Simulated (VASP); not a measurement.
GdN:

```
Gd N
1.0
     0.00000    2.49950    2.49950
     2.49950    0.00000    2.49950
     2.49950    2.49950    0.00000
Gd N
1 1
Direct
  0.50000 0.50000 0.50000
  0.00000 0.00000 0.00000
```

Base run:

```yaml
Program: VASP 6.6.1
Functional: LDA
Potentials_or_basis: VASP PAW PBE potentials, release 64 (Gd, N)
Cutoff: 600 eV
k_mesh: 7 × 7 × 7
Occupations: gaussian, width 0.05 eV
Spin: no spin polarisation
Hubbard_terms: Gd f U = 2.0 eV
```

Its results: band gap on the k mesh zero (an odd number of electrons rules out a gap without spin polarisation); pressure -16.9 GPa.

Task: The run is repeated on the same cell with these changes: spin from no spin polarisation to collinear spin; further incar settings from ALGO = Normal; EDIFF = 1e-06; NBANDS = 18 to ALGO = Normal; EDIFF = 1e-06; NBANDS = 22. What comes out?

Result: Band gap on the k mesh zero (filled and empty bands overlap); pressure -9.9 GPa; net moment 7.00 μB per cell; site moments Gd +6.85; N -0.08 μB.

Caveats: the cell stands under tension; the PAW data sets were made with another functional, which shifts forces and pressure a little; spin-orbit coupling is left out, which moves the levels of the heavy elements; an odd number of electrons without spin polarisation forces a metal (at least some runs); a magnetic or distorted state may lie lower (at least some runs); U without spin polarisation on a metal has little footing (at least some runs); a cell with one magnetic atom can't hold antiferromagnetic order, which such compounds often take (at least some runs).

Run times: of two timed runs behind this (LDA+U single point; inputs of 2 atoms), the shorter took 32 s of wall time and the longer 79 s, on one MPI rank of Intel Xeon 8481C. Launch command: `mpirun -np 1 vasp_std > vasp.out`. The hosts were shared, so the times are rough.
